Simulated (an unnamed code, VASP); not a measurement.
# InP in VASP and in the unnamed code

```
In P
1.0
     0.00000   -2.95357   -2.95357
     0.00000    2.95357   -2.95357
     5.90714    0.00000    0.00000
In P
2 2
Direct
  0.50000 0.50000 0.50000
  0.00000 0.00000 0.00000
  0.00000 0.50000 0.25000
  0.50000 0.00000 0.75000
```

Alike in both runs: task single point; functional r2SCAN; k mesh 8 × 8 × 6; occupations gaussian, width 0.05 eV; no spin polarisation.

|  | VASP | unnamed code |
| --- | --- | --- |
| version | VASP 6.6.1 | unnamed code |
| potentials or method | VASP PAW PBE potentials, release 64 (In_d, P) | scalar-relativistic, plane waves, PAW |
| plane-wave cutoff (eV) | 520 | 500 |
| valence electrons in the cell | 36 | 36 |

The unnamed code gave:

```
gap on the k mesh at the Fermi level (eV) : 1.03
least direct gap on the mesh (eV)         : 1.03
pressure (GPa)                            : 0.0
```

Question: Which values does VASP return?

Answer: gap on the k mesh at the Fermi level (eV): 1.03; least direct gap on the mesh (eV): 1.03; pressure (GPa): -0.1.

VASP's potentials were made for PBE, not for r2SCAN.

Cost of the runs:

|  | VASP | unnamed code |
| --- | --- | --- |
| wall time | not given | 29 s |
| run on | 1 core | 2 threads |
| processor | AMD EPYC 7R43 (Zen 3) | Intel Xeon at 2.5 GHz (Skylake/Cascade Lake) |
| launch command | `mpirun -np 1 vasp_std > vasp.out` | `dft run input.yaml --threads 2 --pin off --max-ram 5120MiB --backend cpu --events-out ev --progress --plain --runs-dir out` |

Each run was timed once on a host shared with other jobs, which can slow it. A run may also have computed things that aren't shown. The unnamed code was a development build.
